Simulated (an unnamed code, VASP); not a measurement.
**One calculation of Al2Au, two programs**

```
Al Au
1.0
     0.00000    3.06426    3.06426
     3.06426    0.00000    3.06426
     3.06426    3.06426    0.00000
Al Au
2 1
Direct
  0.25000 0.25000 0.25000
  0.75000 0.75000 0.75000
  0.00000 0.00000 0.00000
```

Alike in both runs: functional r2SCAN; k mesh 10 × 10 × 10; occupations fermi-dirac, width 0.1 eV; no spin polarisation.

The unnamed code relaxed the structure, and its values are those at the end. VASP's run is a single point on that final structure, the one shown.

```csv
,VASP,unnamed code
version,VASP 6.6.1,unnamed code
potentials or method,"VASP PAW PBE potentials, release 64 (Al, Au_sv_GW)",PAW plane waves
plane-wave cutoff (eV),590,500
valence electrons in the cell,25,25
```

VASP gave:

* pressure (GPa): -6.2

Q: Which values does the unnamed code return?

A: Pressure (GPa): -6.0.

VASP's potentials were made for PBE, not for r2SCAN. The unnamed code's warnings: stress scf threshold loose.

Neither program's run includes spin-orbit coupling.

How long it took:

|  | unnamed code | VASP |
| --- | --- | --- |
| wall time | 9.7 s | not given |
| run on | 2 threads | 1 core |
| processor | Arm Neoverse V1 | Intel Xeon Platinum 8488C (Sapphire Rapids) |
| launch command | `dft run input.yaml --threads 2 --pin off --max-ram 5632MiB --backend cpu --events-out ev --progress --plain --runs-dir out` | `mpirun -np 1 vasp_std > vasp.out` |

Each run was timed once on a shared host, so it is rough. The unnamed code's time covers its whole relaxation. The unnamed code was a development build.
